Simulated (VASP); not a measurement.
# HfPtS4 (an interface model) in VASP: single point with PBE+D3(BJ)

Aim: the single point of HfPtS4 (an interface model) with PBE+D3(BJ).

Program: VASP 6.6.1. These are calculated values, not measurements. Logs are shortened: lines on timing, memory, paths and dates and some standing lists are left out, and cuts for length are marked.

### Step 1. The cell of the first run

The cell holds layers of an interface, 6 atoms: a = 3.580 Å, b = 3.580 Å, c = 23.540 Å, α = 90.00°, β = 90.00°, γ = 120.00°.

### Step 2. Single point, PBE+D3(BJ)

Contents of INCAR:

```
PREC = Accurate
ENCUT = 400
EDIFF = 1E-6
ISMEAR = 0
SIGMA = 0.04
LREAL = F
LASPH = T
NELM = 120
ALGO = Normal
ISIF = 2
LWAVE = F
LCHARG = F
LDIPOL = T
IDIPOL = 3
DIPOL = 0.5 0.5 0.504
GGA = PE
IVDW = 12
NBANDS = 31
GGA_COMPAT = F
NELMDL = -8
```

Contents of KPOINTS:

```
regular mesh
0
Gamma
  12 12 1
```

Contents of POSCAR:

```
HfPtS4
1.0
    3.5796550191      0.0000000000      0.0000000000
   -1.7898275096      3.1000721833      0.0000000000
    0.0000000000      0.0000000000     23.5400000000
S Hf Pt
4 1 1
Direct
    0.3333333333      0.6666666667      0.3224923264
    0.6666666667      0.3333333333      0.4474344267
    0.0000000000      0.0000000000      0.5722540248
    0.3333333333      0.6666666667      0.6756899811
    0.0000000000      0.0000000000      0.3850479796
    0.6666666667      0.3333333333      0.6238442180
```

Potentials or basis: VASP PAW PBE potentials, release 64 (S, Hf_pv, Pt).

Command:

```sh
$ cat potpaw_PBE.64/S/POTCAR potpaw_PBE.64/Hf_pv/POTCAR potpaw_PBE.64/Pt/POTCAR > POTCAR
$ mpirun -np 1 vasp_std > vasp.out
```

OUTCAR:

```text
PREC = Accurate
   ENCUT = 400
   EDIFF = 1E-6
   ISMEAR = 0
   LREAL = F
   LASPH = T
   NELM = 120
   ISIF = 2
   GGA = PE
   IVDW = 12
   NELMDL = -8
 IVDW          = 12

 ion  position               nearest neighbor table
   1  0.333  0.667  0.322-   5 2.54   5 2.54   5 2.54
   2  0.667  0.333  0.447-   5 2.54   5 2.54   5 2.54
   3  0.000  0.000  0.572-   6 2.40   6 2.40   6 2.40
   4  0.333  0.667  0.676-   6 2.40   6 2.40   6 2.40
   5  0.000  0.000  0.385-   2 2.54   2 2.54   2 2.54   1 2.54   1 2.54   1 2.54
   6  0.667  0.333  0.624-   3 2.40   3 2.40   3 2.40   4 2.40   4 2.40   4 2.40

  LATTYP: Found a hexagonal cell.
 ALAT       =     3.5796550191
 C/A-ratio  =     6.5760526851

  Lattice vectors:

 A1 = (   3.5796550191,   0.0000000000,   0.0000000000)
 A2 = (  -1.7898275096,   3.1000721833,   0.0000000000)
 A3 = (   0.0000000000,   0.0000000000,  23.5400000000)

Analysis of symmetry for initial positions (statically):
=====================================================================
 Subroutine PRICEL returns:
 Original cell was already a primitive cell.

 Routine SETGRP: Setting up the symmetry group for a
 hexagonal supercell.

 Subroutine GETGRP returns: Found  6 space group operations
 (whereof  6 operations were pure point group operations)
 out of a pool of 24 trial point group operations.

The static configuration has the point symmetry C_3v.

Analysis of symmetry for dynamics (positions and initial velocities):
=====================================================================
 Subroutine PRICEL returns:
 Original cell was already a primitive cell.

 Routine SETGRP: Setting up the symmetry group for a
 hexagonal supercell.

 Subroutine GETGRP returns: Found  6 space group operations
 (whereof  6 operations were pure point group operations)
 out of a pool of 24 trial point group operations.

The dynamic configuration has the point symmetry C_3v.

 Subroutine INISYM returns: Found  6 space group operations
 (whereof  6 operations are pure point group operations),
 and found     1 'primitive' translations

----------------------------------------------------------------------------------------

                                     Primitive cell

  volume of cell :     261.2278

  direct lattice vectors                    reciprocal lattice vectors
     3.579655019  0.000000000  0.000000000     0.279356529  0.161286567  0.000000000
    -1.789827510  3.100072183  0.000000000     0.000000000  0.322573134  0.000000000
     0.000000000  0.000000000 23.540000000     0.000000000  0.000000000  0.042480884

  length of vectors
     3.579655019  3.579655019 23.540000000     0.322573134  0.322573134  0.042480884

  position of ions in fractional coordinates (direct lattice)
     0.333333333  0.666666667  0.322492326
     0.666666667  0.333333333  0.447434427
     0.000000000  0.000000000  0.572254025
     0.333333333  0.666666667  0.675689981
     0.000000000  0.000000000  0.385047980
     0.666666667  0.333333333  0.623844218

  ion indices of the primitive-cell ions
   primitive index   ion index
                 1           1
                 2           2
                 3           3
                 4           4
                 5           5
                 6           6

----------------------------------------------------------------------------------------

 KPOINTS: regular mesh

Automatic generation of k-mesh.
 Grid dimensions read from file:
 generate k-points for:   12   12    1

 Generating k-lattice:

  Cartesian coordinates                     Fractional coordinates (reciprocal lattice)
     0.023279711  0.013440547  0.000000000     0.083333333 -0.000000000  0.000000000
     0.000000000  0.026881095  0.000000000     0.000000000  0.083333333  0.000000000
     0.000000000  0.000000000  0.042480884     0.000000000  0.000000000  1.000000000

  Length of vectors
     0.026881095  0.026881095  0.042480884

  Shift w.r.t. Gamma in fractional coordinates (k-lattice)
     0.000000000  0.000000000  0.000000000

 Subroutine IBZKPT returns following result:
 ===========================================

 Found     19 irreducible k-points:

 Following reciprocal coordinates:
            Coordinates               Weight
  0.000000  0.000000  0.000000      1.000000
  0.083333 -0.000000  0.000000      6.000000
  0.166667  0.000000  0.000000      6.000000
  0.250000  0.000000  0.000000      6.000000
  0.333333 -0.000000  0.000000      6.000000
  0.416667  0.000000  0.000000      6.000000
[... 11 lines left out ...]
  0.333333  0.250000  0.000000     12.000000
  0.333333  0.333333  0.000000      2.000000
   k-points           NKPTS =     19   k-points in BZ     NKDIM =     19   number of bands    NBANDS=     31
   number of dos      NEDOS =    301   number of ions     NIONS =      6
   total plane-waves  NPLWV =  92160
   dimension x,y,z NGX =    24 NGY =   24 NGZ =  160
   dimension x,y,z NGXF=    48 NGYF=   48 NGZF=  320
   ions per type =               4   1   1
   NGX,Y,Z   is equivalent  to a cutoff of  11.15, 11.15, 11.30 a.u.
   NGXF,Y,Z  is equivalent  to a cutoff of  22.29, 22.29, 22.60 a.u.
 SYSTEM =  unknown system
   PREC   = accura    normal or accurate (medium, high low for compatibility)
   ISTART =      0    job   : 0-new  1-cont  2-samecut
   ICHARG =      2    charge: 1-file 2-atom 10-const
   ISPIN  =      1    spin polarized calculation?
   LNONCOLLINEAR =      F non collinear calculations
   LSORBIT =      F    spin-orbit coupling
   LASPH  =      T    aspherical Exc in radial PAW
   ENCUT  =  400.0 eV  29.40 Ry    5.42 a.u.   5.84  5.84 38.39*2*pi/ulx,y,z
   NELM   =    120;   NELMIN=  2; NELMDL= -8     # of ELM steps
   EDIFF  = 0.1E-05   stopping-criterion for ELM
   LREAL  =      F    real-space projection
   EDIFFG = 0.1E-04   stopping-criterion for IOM
   NSW    =      0    number of steps for IOM
   IBRION =     -1    ionic relax: 0-MD 1-quasi-New 2-CG
   NFREE  =      0    steps in history (QN), initial steepest desc. (CG)
   ISIF   =      2    stress and relaxation
   ISYM   =      2    0-nonsym 1-usesym 2-fastsym
   POTIM  = 0.5000    time-step for ionic-motion
   TEBEG  =    0.0;   TEEND  =   0.0 temperature during run
   PSTRESS=    0.0 pullay stress
   NELECT =      44.0000    total number of electrons
   NUPDOWN=      -1.0000    fix difference up-down
   EMIN   =  10.00;   EMAX   =-10.00  energy-range for DOS
   EFERMI =   0.00;   METHOD = LEGACY
   ISMEAR =     0;   SIGMA  =   0.04  broadening in eV -4-tet -1-fermi 0-gaus
   EFERMI_NEDOS =   21; number of points for ismear=-14 and -15
   IALGO  =     38    algorithm
   IMIX   =      4    mixing-type and parameters
     AMIX     =   0.40;   BMIX     =  1.00
     AMIX_MAG =   1.60;   BMIX_MAG =  1.00
  volume/ion in A,a.u.               =      43.54       293.81
  Fermi-wavevector in a.u.,A,eV,Ry     =   0.904106  1.708512 11.121501  0.817407
  Thomas-Fermi vector in A             =   2.027512
   LORBIT       =      0    0 simple, 1 ext, 2 COOP (PROOUT), +10 PAW based schemes
   GGA     = PE    functional components
   LHFCALC =     F    Hartree Fock is set to
   AEXX    =    0.0000 exact exchange contribution
   IVDW    =    12    specifies the selected vdW correction
   LEPSILON=     F    determine dielectric tensor
   LRPA    =     F    only Hartree local field effects (RPA)
 non-spin polarized calculation
 Gauss-broadening in eV      SIGMA  =   0.04
  energy-cutoff  :      400.00
  volume of cell :      261.23
 maximum number of plane-waves:      4774
 NGX is ok and might be reduce to    24
   NGX = 11   NGY = 11   NGZ = 77

 dipolmoment           0.000000      0.000000     -0.000048 electrons x Angstroem

 number of electron      43.9999997 magnetization

 dipolmoment           0.000000      0.000000      0.000121 electrons x Angstroem

 Free energy of the ion-electron system (eV)
  ---------------------------------------------------
  ext. energy  EPLUGINS =         0.00000000
  ---------------------------------------------------
  free energy    TOTEN  =       -38.30368304 eV

  energy without entropy =      -38.30368304  energy(sigma->0) =      -38.30368304

 E-fermi :  -0.8782     XC(G=0):  -5.1928

 val. band max:       -1.1562559233   @ k =   0.0833   0.0833   0.0000
 cond. band min:      -0.1829479190   @ k =   0.5000   0.0000   0.0000
 fundamental gap:      0.9733080043
 Fermi energy:        -0.8781720082

 k-point     1 :       0.0000    0.0000    0.0000
  band No.  band energies     occupation
      1     -31.9140      2.00000
      2     -31.7956      2.00000
      3     -31.7956      2.00000
      4     -15.3571      2.00000
      5     -14.2691      2.00000
      6     -13.1478      2.00000
[... 23 lines left out ...]
     30       4.3719      0.00000
     31       4.3719      0.00000

 k-point     2 :       0.0833   -0.0000    0.0000
  band No.  band energies     occupation
      1     -31.9111      2.00000
      2     -31.8108      2.00000
      3     -31.7990      2.00000
      4     -15.2722      2.00000
      5     -14.1854      2.00000
      6     -13.1628      2.00000
[... 23 lines left out ...]
     30       4.3729      0.00000
     31       4.5296      0.00000

 k-point     3 :       0.1667    0.0000    0.0000
  band No.  band energies     occupation
      1     -31.9031      2.00000
      2     -31.8518      2.00000
      3     -31.8083      2.00000
      4     -15.0275      2.00000
      5     -13.9503      2.00000
      6     -13.2069      2.00000
[... 533 lines left out ...]
     30       5.4637      0.00000
     31       6.6328      0.00000

 k-point    19 :       0.3333    0.3333    0.0000
  band No.  band energies     occupation
      1     -31.9487      2.00000
      2     -31.9484      2.00000
      3     -31.8642      2.00000
      4     -13.4840      2.00000
      5     -13.4393      2.00000
      6     -12.7742      2.00000
[... 23 lines left out ...]
     30       5.6418      0.00000
     31       6.6747      0.00000

------------------------ aborting loop because EDIFF is reached ----------------------------------------

 vacuum level on the upper side and lower side of the slab       (xc-potential included)        -0.223        -0.216

 Edisp (eV)   -1.83002

 E8    (eV) :    -0.7844

  FORCE on cell =-STRESS in cart. coord.  units (eV):
  Direction    XX          YY          ZZ          XY          YZ          ZX
  --------------------------------------------------------------------------------------
  -------------------------------------------------------------------------------------
  Total      -0.53315    -0.53315    -0.35237     0.00000     0.00000     0.00000
  in kB      -3.26997    -3.26997    -2.16116     0.00000     0.00000     0.00000
  external pressure =       -2.90 kB  Pullay stress =        0.00 kB

 VOLUME and BASIS-vectors are now :
 -----------------------------------------------------------------------------
  energy-cutoff  :      400.00
  volume of cell :      261.23
      direct lattice vectors                 reciprocal lattice vectors
     3.579655019  0.000000000  0.000000000     0.279356529  0.161286567  0.000000000
    -1.789827510  3.100072183  0.000000000     0.000000000  0.322573134  0.000000000
     0.000000000  0.000000000 23.540000000     0.000000000  0.000000000  0.042480884

 POSITION                                       TOTAL-FORCE (eV/Angst)
 -----------------------------------------------------------------------------------
     -0.00000      2.06671      7.59147         0.000000     -0.000000      0.064668
      1.78983      1.03336     10.53261         0.000000     -0.000000     -0.065118
      0.00000      0.00000     13.47086         0.000000     -0.000000      0.034240
     -0.00000      2.06671     15.90574        -0.000000      0.000000     -0.035293
      0.00000      0.00000      9.06403        -0.000000     -0.000000      0.002413
      1.78983      1.03336     14.68529         0.000000     -0.000000     -0.000910
 -----------------------------------------------------------------------------------
    total drift:                                0.000000      0.000000      0.000937

  FREE ENERGIE OF THE ION-ELECTRON SYSTEM (eV)
  ---------------------------------------------------
  free  energy   TOTEN  =       -40.1337047450 eV

  energy  without entropy=      -40.1337047450  energy(sigma->0) =      -40.13370475

 vacuum level on the upper side and lower side of the slab         4.820         4.833
```

It took 1.8 min on 1 thread of Intel Xeon 8481C, shared host; peak memory 0.35 GiB.

What came out:

```
Free energy                : -40.1337 eV
Largest force              : 0.065 eV/Å
Band gap on the k mesh     : 0.97 eV (least direct gap 1.64 eV)
Dispersion energy per atom : -0.305 eV
```

Forces in eV/Å, atoms in the order of the input:
```
S    0.000  0.000  0.065
S    0.000  0.000 -0.065
S    0.000  0.000  0.034
S    0.000  0.000 -0.035
Hf   0.000  0.000  0.002
Pt   0.000  0.000 -0.001
```

Levels at points of the mesh, in eV from the valence-band top:
| k point | band 18 | band 19 | band 20 | band 21 | band 22 | band 23 | band 24 | band 25 | band 26 | band 27 |
| --- | --- | --- | --- | --- | --- | --- | --- | --- | --- | --- |
| (0.00, 0.00, 0.00) | -0.51 | -0.51 | -0.35 | -0.13 | -0.13 | 1.94 | 1.94 | 2.59 | 3.01 | 3.01 |
| (0.50, 0.00, 0.00) | -2.25 | -1.88 | -1.68 | -1.40 | -1.17 | 0.97 | 2.60 | 2.79 | 4.15 | 4.30 |

Caveat: spin-orbit coupling is left out, which moves the levels of the heavy elements.
